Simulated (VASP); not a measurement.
# InAsH2 in VASP: a series of runs

Runs on InAsH2. Level: PBE+D3(BJ). Tasks: single point.

Program: VASP 6.6.1. These are calculated values, not measurements. Logs are shortened: lines on timing, memory, paths and dates and some standing lists are left out, and cuts for length are marked.

### 1 The cell of the first run

The cell holds a slab with vacuum, 4 atoms: a = 4.358 Å, b = 4.358 Å, c = 22.116 Å, α = 90.00°, β = 90.00°, γ = 120.00°.

### 2 Single point, PBE+D3(BJ)

Input file INCAR:

```
SYSTEM = InAsH2
PREC = Accurate
ENCUT = 400
EDIFF = 1E-6
ISMEAR = 0
SIGMA = 0.05
LREAL = .FALSE.
LASPH = .TRUE.
NELM = 120
ALGO = Normal
ISIF = 2
LWAVE = .FALSE.
LCHARG = .FALSE.
LDIPOL = .TRUE.
IDIPOL = 3
DIPOL = 0.5 0.5 0.498
GGA = PE
IVDW = 12
NBANDS = 18
GGA_COMPAT = .FALSE.
NELMDL = -8
```

Input file KPOINTS:

```
Automatic mesh
0
G
  9 9 1
  0 0 0
```

Input file POSCAR:

```
InAsH2
1.0
    4.3582933071      0.0000000000      0.0000000000
   -2.1791466536      3.7743927211      0.0000000000
    0.0000000000      0.0000000000     22.1158975634
In As H
1 1 2
Direct
    0.3333333333      0.6666666667      0.5146108854
    0.6666666667      0.3333333333      0.4756325891
    0.3333333333      0.6666666667      0.5930529171
    0.6666666667      0.3333333333      0.4069470829
```

Potentials or basis: VASP PAW PBE potentials, release 64 (In_d, As, H).

Command:

```console
cat potpaw_PBE.64/In_d/POTCAR potpaw_PBE.64/As/POTCAR potpaw_PBE.64/H/POTCAR > POTCAR
mpirun -np 1 vasp_std > vasp.out
```

OUTCAR:

```text
SYSTEM = InAsH2
   PREC = Accurate
   ENCUT = 400
   EDIFF = 1E-6
   ISMEAR = 0
   LREAL = .FALSE.
   LASPH = .TRUE.
   NELM = 120
   ISIF = 2
   GGA = PE
   IVDW = 12
   NELMDL = -8
 IVDW          = 12

 ion  position               nearest neighbor table
   1  0.333  0.667  0.515-   3 1.73   2 2.66   2 2.66   2 2.66
   2  0.667  0.333  0.476-   4 1.52   1 2.66   1 2.66   1 2.66
   3  0.333  0.667  0.593-   1 1.73
   4  0.667  0.333  0.407-   2 1.52

  LATTYP: Found a hexagonal cell.
 ALAT       =     4.3582933071
 C/A-ratio  =     5.0744399252

  Lattice vectors:

 A1 = (   4.3582933071,   0.0000000000,   0.0000000000)
 A2 = (  -2.1791466536,   3.7743927211,   0.0000000000)
 A3 = (   0.0000000000,   0.0000000000,  22.1158975634)

Analysis of symmetry for initial positions (statically):
=====================================================================
 Subroutine PRICEL returns:
 Original cell was already a primitive cell.

 Routine SETGRP: Setting up the symmetry group for a
 hexagonal supercell.

 Subroutine GETGRP returns: Found  6 space group operations
 (whereof  6 operations were pure point group operations)
 out of a pool of 24 trial point group operations.

The static configuration has the point symmetry C_3v.

Analysis of symmetry for dynamics (positions and initial velocities):
=====================================================================
 Subroutine PRICEL returns:
 Original cell was already a primitive cell.

 Routine SETGRP: Setting up the symmetry group for a
 hexagonal supercell.

 Subroutine GETGRP returns: Found  6 space group operations
 (whereof  6 operations were pure point group operations)
 out of a pool of 24 trial point group operations.

The dynamic configuration has the point symmetry C_3v.

 Subroutine INISYM returns: Found  6 space group operations
 (whereof  6 operations are pure point group operations),
 and found     1 'primitive' translations

----------------------------------------------------------------------------------------

                                     Primitive cell

  volume of cell :     363.8045

  direct lattice vectors                    reciprocal lattice vectors
     4.358293307  0.000000000  0.000000000     0.229447614  0.132471642  0.000000000
    -2.179146654  3.774392721  0.000000000     0.000000000  0.264943283  0.000000000
     0.000000000  0.000000000 22.115897563     0.000000000  0.000000000  0.045216343

  length of vectors
     4.358293307  4.358293307 22.115897563     0.264943283  0.264943283  0.045216343

  position of ions in fractional coordinates (direct lattice)
     0.333333333  0.666666667  0.514610885
     0.666666667  0.333333333  0.475632589
     0.333333333  0.666666667  0.593052917
     0.666666667  0.333333333  0.406947083

  ion indices of the primitive-cell ions
   primitive index   ion index
                 1           1
                 2           2
                 3           3
                 4           4

----------------------------------------------------------------------------------------

 KPOINTS: Automatic mesh

Automatic generation of k-mesh.
 Grid dimensions read from file:
 generate k-points for:    9    9    1

 Generating k-lattice:

  Cartesian coordinates                     Fractional coordinates (reciprocal lattice)
     0.025494179  0.014719071  0.000000000     0.111111111  0.000000000  0.000000000
     0.000000000  0.029438143  0.000000000     0.000000000  0.111111111  0.000000000
     0.000000000  0.000000000  0.045216343     0.000000000  0.000000000  1.000000000

  Length of vectors
     0.029438143  0.029438143  0.045216343

  Shift w.r.t. Gamma in fractional coordinates (k-lattice)
     0.000000000  0.000000000  0.000000000

 Subroutine IBZKPT returns following result:
 ===========================================

 Found     12 irreducible k-points:

 Following reciprocal coordinates:
            Coordinates               Weight
  0.000000  0.000000  0.000000      1.000000
  0.111111 -0.000000  0.000000      6.000000
  0.222222  0.000000  0.000000      6.000000
  0.333333  0.000000  0.000000      6.000000
  0.444444  0.000000  0.000000      6.000000
  0.111111  0.111111  0.000000      6.000000
  0.222222  0.111111  0.000000     12.000000
  0.333333  0.111111  0.000000     12.000000
  0.444444  0.111111  0.000000      6.000000
  0.222222  0.222222  0.000000      6.000000
  0.333333  0.222222  0.000000     12.000000
  0.333333  0.333333  0.000000      2.000000
   k-points           NKPTS =     12   k-points in BZ     NKDIM =     12   number of bands    NBANDS=     18
   number of dos      NEDOS =    301   number of ions     NIONS =      4
   total plane-waves  NPLWV = 112896
   dimension x,y,z NGX =    28 NGY =   28 NGZ =  144
   dimension x,y,z NGXF=    56 NGYF=   56 NGZF=  288
   ions per type =               1   1   2
   NGX,Y,Z   is equivalent  to a cutoff of  10.68, 10.68, 10.82 a.u.
   NGXF,Y,Z  is equivalent  to a cutoff of  21.36, 21.36, 21.65 a.u.
 SYSTEM =  InAsH2
   PREC   = accura    normal or accurate (medium, high low for compatibility)
   ISTART =      0    job   : 0-new  1-cont  2-samecut
   ICHARG =      2    charge: 1-file 2-atom 10-const
   ISPIN  =      1    spin polarized calculation?
   LNONCOLLINEAR =      F non collinear calculations
   LSORBIT =      F    spin-orbit coupling
   LASPH  =      T    aspherical Exc in radial PAW
   ENCUT  =  400.0 eV  29.40 Ry    5.42 a.u.   7.11  7.11 36.07*2*pi/ulx,y,z
   NELM   =    120;   NELMIN=  2; NELMDL= -8     # of ELM steps
   EDIFF  = 0.1E-05   stopping-criterion for ELM
   LREAL  =      F    real-space projection
   EDIFFG = 0.1E-04   stopping-criterion for IOM
   NSW    =      0    number of steps for IOM
   IBRION =     -1    ionic relax: 0-MD 1-quasi-New 2-CG
   NFREE  =      0    steps in history (QN), initial steepest desc. (CG)
   ISIF   =      2    stress and relaxation
   ISYM   =      2    0-nonsym 1-usesym 2-fastsym
   POTIM  = 0.5000    time-step for ionic-motion
   TEBEG  =    0.0;   TEEND  =   0.0 temperature during run
   PSTRESS=    0.0 pullay stress
   NELECT =      20.0000    total number of electrons
   NUPDOWN=      -1.0000    fix difference up-down
   EMIN   =  10.00;   EMAX   =-10.00  energy-range for DOS
   EFERMI =   0.00;   METHOD = LEGACY
   ISMEAR =     0;   SIGMA  =   0.05  broadening in eV -4-tet -1-fermi 0-gaus
   EFERMI_NEDOS =   21; number of points for ismear=-14 and -15
   IALGO  =     38    algorithm
   IMIX   =      4    mixing-type and parameters
     AMIX     =   0.40;   BMIX     =  1.00
     AMIX_MAG =   1.60;   BMIX_MAG =  1.00
  volume/ion in A,a.u.               =      90.95       613.77
  Fermi-wavevector in a.u.,A,eV,Ry     =   0.622485  1.176326  5.272086  0.387487
  Thomas-Fermi vector in A             =   1.682358
   LORBIT       =      0    0 simple, 1 ext, 2 COOP (PROOUT), +10 PAW based schemes
   GGA     = PE    functional components
   LHFCALC =     F    Hartree Fock is set to
   AEXX    =    0.0000 exact exchange contribution
   IVDW    =    12    specifies the selected vdW correction
   LEPSILON=     F    determine dielectric tensor
   LRPA    =     F    only Hartree local field effects (RPA)
 non-spin polarized calculation
 Gauss-broadening in eV      SIGMA  =   0.05
  energy-cutoff  :      400.00
  volume of cell :      363.80
 maximum number of plane-waves:      6645
   NGX = 15   NGY = 15   NGZ = 73

 dipolmoment           0.000000      0.000000     -0.000002 electrons x Angstroem

 number of electron      20.0000000 magnetization

 dipolmoment           0.000000      0.000000      0.109605 electrons x Angstroem

 Free energy of the ion-electron system (eV)
  ---------------------------------------------------
  ext. energy  EPLUGINS =         0.00000000
  ---------------------------------------------------
  free energy    TOTEN  =       -13.63801098 eV

  energy without entropy =      -13.63801098  energy(sigma->0) =      -13.63801098

 E-fermi :  -3.6203     XC(G=0):  -2.2179

 val. band max:       -3.8581484245   @ k =   0.0000   0.0000   0.0000
 cond. band min:      -2.4408229164   @ k =   0.0000   0.0000   0.0000
 fundamental gap:      1.4173255081
 Fermi energy:        -3.6202655367

 k-point     1 :       0.0000    0.0000    0.0000
  band No.  band energies     occupation
      1     -17.5181      2.00000
      2     -17.4818      2.00000
      3     -17.4818      2.00000
      4     -17.3158      2.00000
      5     -17.3158      2.00000
      6     -14.8029      2.00000
[... 10 lines left out ...]
     17       1.9154      0.00000
     18       2.7700      0.00000

 k-point     2 :       0.1111   -0.0000    0.0000
  band No.  band energies     occupation
      1     -17.5286      2.00000
      2     -17.4764      2.00000
      3     -17.4761      2.00000
      4     -17.3200      2.00000
      5     -17.3164      2.00000
      6     -14.7228      2.00000
[... 10 lines left out ...]
     17       2.0405      0.00000
     18       2.7992      0.00000

 k-point     3 :       0.2222    0.0000    0.0000
  band No.  band energies     occupation
      1     -17.5532      2.00000
      2     -17.4648      2.00000
      3     -17.4617      2.00000
      4     -17.3296      2.00000
      5     -17.3179      2.00000
      6     -14.5063      2.00000
[... 10 lines left out ...]
     17       2.3034      0.00000
     18       2.9082      0.00000

 k-point     4 :       0.3333    0.0000    0.0000
  band No.  band energies     occupation
      1     -17.5798      2.00000
      2     -17.4530      2.00000
      3     -17.4452      2.00000
      4     -17.3389      2.00000
      5     -17.3196      2.00000
      6     -14.2282      2.00000
[... 123 lines left out ...]
      4     -17.3388      2.00000
      5     -17.3236      2.00000
      6     -14.0953      2.00000
[... 10 lines left out ...]
     17       2.9999      0.00000
     18       3.6238      0.00000

 k-point    11 :       0.3333    0.2222    0.0000
  band No.  band energies     occupation
      1     -17.5929      2.00000
      2     -17.4498      2.00000
      3     -17.4356      2.00000
      4     -17.3395      2.00000
      5     -17.3270      2.00000
      6     -13.9300      2.00000
[... 10 lines left out ...]
     17       3.7452      0.00000
     18       3.9286      0.00000

 k-point    12 :       0.3333    0.3333    0.0000
  band No.  band energies     occupation
      1     -17.5935      2.00000
      2     -17.4477      2.00000
      3     -17.4376      2.00000
      4     -17.3355      2.00000
      5     -17.3322      2.00000
      6     -13.8709      2.00000
[... 10 lines left out ...]
     17       4.0127      0.00000
     18       4.1321      0.00000

------------------------ aborting loop because EDIFF is reached ----------------------------------------

 vacuum level on the upper side and lower side of the slab       (xc-potential included)         0.452        -0.750

 Edisp (eV)   -0.34978

 E8    (eV) :    -0.1574

  FORCE on cell =-STRESS in cart. coord.  units (eV):
  Direction    XX          YY          ZZ          XY          YZ          ZX
  --------------------------------------------------------------------------------------
  -------------------------------------------------------------------------------------
  Total      -0.09172    -0.09172     0.01474     0.00000     0.00000    -0.00000
  in kB      -0.40395    -0.40395     0.06492     0.00000     0.00000    -0.00000
  external pressure =       -0.25 kB  Pullay stress =        0.00 kB

 VOLUME and BASIS-vectors are now :
 -----------------------------------------------------------------------------
  energy-cutoff  :      400.00
  volume of cell :      363.80
      direct lattice vectors                 reciprocal lattice vectors
     4.358293307  0.000000000  0.000000000     0.229447614  0.132471642  0.000000000
    -2.179146654  3.774392721  0.000000000     0.000000000  0.264943283  0.000000000
     0.000000000  0.000000000 22.115897563     0.000000000  0.000000000  0.045216343

 POSITION                                       TOTAL-FORCE (eV/Angst)
 -----------------------------------------------------------------------------------
     -0.00000      2.51626     11.38108        -0.000000      0.000000      0.027265
      2.17915      1.25813     10.51904         0.000000     -0.000000      0.079156
     -0.00000      2.51626     13.11590        -0.000000     -0.000000     -0.013352
      2.17915      1.25813      9.00000        -0.000000     -0.000000     -0.093070
 -----------------------------------------------------------------------------------
    total drift:                               -0.000001      0.000001      0.000747

  FREE ENERGIE OF THE ION-ELECTRON SYSTEM (eV)
  ---------------------------------------------------
  free  energy   TOTEN  =       -13.9877867073 eV

  energy  without entropy=      -13.9877867073  energy(sigma->0) =      -13.98778671

 vacuum level on the upper side and lower side of the slab         1.988         0.776
```

It took 2.9 min on 1 thread of Intel Xeon 8259CL, shared host; peak memory 0.36 GiB.

Results:

| Property | Result |
| --- | --- |
| Free energy | -13.9878 eV |
| Largest force | 0.093 eV/Å |
| Band gap on the k mesh | 1.42 eV |
| Dispersion energy per atom | -0.087 eV |

Forces on the atoms (eV/Å):
```
In   0.000  0.000  0.027
As   0.000  0.000  0.079
H    0.000  0.000 -0.013
H    0.000  0.000 -0.093
```

Levels at points of the mesh, in eV from the valence-band top:
```
           k point  band 6  band 7  band 8  band 9  band 10  band 11  band 12  band 13  band 14  band 15
(0.00, 0.00, 0.00)  -10.94   -5.19   -1.95    0.00     0.00     1.42     3.85     4.89     4.99     4.99
```

Caveat: spin-orbit coupling is left out, which moves the levels of the heavy elements.

(Continued in part 2 of 2.)
